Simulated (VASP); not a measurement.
Wanted: the native input for a VASP 6.6.1 run.

```yaml
Task: single point
Functional: PBE
Dispersion: D3(BJ)
Potentials_or_basis: VASP PAW PBE potentials, release 64 (W_sv, Se, Te)
Cutoff: 400 eV
k_mesh: 12 × 12 × 1
Occupations: gaussian, width 0.01 eV
Spin: no spin polarisation
Dipole_correction: yes
Further_INCAR_settings: ALGO = Normal; EDIFF = 1e-06; NBANDS = 20; NELMDL = -8
```

The structure of TeWSe lies in POSCAR:

```
TeWSe
1.0
    3.2300000000      0.0000000000      0.0000000000
   -1.6150000000      2.7972620542      0.0000000000
    0.0000000000      0.0000000000     32.0000000000
W Se Te
1 1 1
Direct
    0.0000000000      0.0000000000      0.5031408310
    0.3333333333      0.6666666667      0.5525703582
    0.6666666667      0.3333333333      0.4440703582
```

One way to write it, as run:

INCAR

```
PREC = Accurate
ENCUT = 400
EDIFF = 1E-6
ISMEAR = 0
SIGMA = 0.01
LREAL = F
LASPH = T
NELM = 120
ALGO = Normal
ISIF = 2
LWAVE = F
LCHARG = T
LDIPOL = T
IDIPOL = 3
DIPOL = 0.5 0.5 0.500
GGA = PE
IVDW = 12
LELF = T
LVHAR = T
LVACPOTAV = T
NBANDS = 20
GGA_COMPAT = F
NELMDL = -8
```

KPOINTS

```
Automatic mesh
0
Gamma
  12 12 1
```

Potentials or basis: VASP PAW PBE potentials, release 64 (W_sv, Se, Te).

Launch:

```bash
$ cat potpaw_PBE.64/W_sv/POTCAR potpaw_PBE.64/Se/POTCAR potpaw_PBE.64/Te/POTCAR > POTCAR
$ mpirun -np 1 vasp_std > vasp.out
```

Results of the run:

```yaml
Largest_force: 2.311 eV/Å
Band_gap_on_the_k_mesh: 0.25 eV (least direct gap 0.44 eV)
Dispersion_energy_per_atom: -0.405 eV
```

Caveat: spin-orbit coupling is left out, which moves the levels of the heavy elements.

It took 3.3 min on 1 thread of Intel(R) Xeon(R) Processor (Emerald Rapids), on a shared host, peak memory 0.38 GiB.
